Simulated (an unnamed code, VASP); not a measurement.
**Mn2As2H in VASP and in the unnamed code**

File INCAR:

```
SYSTEM = Mn2As2H
PREC = Accurate
ENCUT = 600
EDIFF = 1E-6
ISMEAR = -1
SIGMA = 0.1255
LREAL = .False.
LASPH = .True.
NELM = 80
ALGO = Normal
ISIF = 3
LWAVE = .False.
LCHARG = .False.
GGA = PE
IBRION = 2
NSW = 60
EDIFFG = -0.01
```

KPOINTS

```
Automatic mesh
0
Gamma
  5 5 3
  0 0 0
```

The input POSCAR:

```
Mn2As2H
1.0
    1.9915770000      3.4495100000      0.0000000000
   -1.9915770000      3.4495100000      0.0000000000
    0.0000000000      0.0000000000      6.5638170000
As Mn H
2 2 1
Direct
    0.3333000000      0.3334000000      0.2600000000
    0.6667000000      0.6666000000      0.7400000000
    0.3333000000      0.3334000000      0.6200000000
    0.6667000000      0.6666000000      0.3800000000
    0.0000000000      0.0000000000      0.0000000000
```

Input for the unnamed code:

```yaml
crystal:
  lattice:
    - [1.991577, 3.44951, 0.0]
    - [-1.991577, 3.44951, 0.0]
    - [0.0, 0.0, 6.563817]
  atoms:
    - { symbol: As, position: [0.3333, 0.3334, 0.26] }
    - { symbol: As, position: [0.6667, 0.6666, 0.74] }
    - { symbol: Mn, position: [0.3333, 0.3334, 0.62] }
    - { symbol: Mn, position: [0.6667, 0.6666, 0.38] }
    - { symbol: H, position: [0.0, 0.0, 0.0] }
  symmetry: { tolerance: 0.0003 }
kpoints:
  mp_grid: { grid: [5, 5, 3], shift: [0, 0, 0] }
magnetization:
  spin_polarized: false
scf:
  occupations: { method: fermi_dirac, width: 0.1255 }
hamiltonian:
  pseudopotentials: { kind: paw }
  xc: pbe
basis:
  ecutwfc: 420
output:
  forces: true
  stress: true
  eigenvalues: true
relax:
  max_steps: 40
  cell: {}
```

Alike in both runs: task relaxation of cell and atoms; functional PBE; k mesh 5 × 5 × 3; occupations fermi-dirac, width 0.1255 eV; no spin polarisation.

```csv
,VASP,unnamed code
version,VASP 6.6.1,unnamed code
potentials or method,"VASP PAW PBE potentials, release 64 (As, Mn_pv, H), cutoff 600 eV",PAW plane waves
valence electrons in the cell,37,61
```

|  | VASP | unnamed code | unnamed code less VASP |
| --- | --- | --- | --- |
| gap on the k mesh at the Fermi level, each at its own relaxed structure (eV) | none | none | - |
| relaxed volume (Å³/atom) | 13.92 | 13.90 | -0.020 |
| relaxed cell length with the largest relative difference (Å) | 6.997 | 6.991 | -0.0064 |

A gap of «none» marks a metal or a gap that the smearing closes. VASP's potentials hold 37 valence electrons a cell and the unnamed code's 61, so a difference there can come from the potentials and not from the codes. The unnamed code's warnings: structure snapped to symmetry.

The k mesh is coarse, so the values compare programs but aren't converged. Noted on VASP's run: the volume moved by over 15 %.
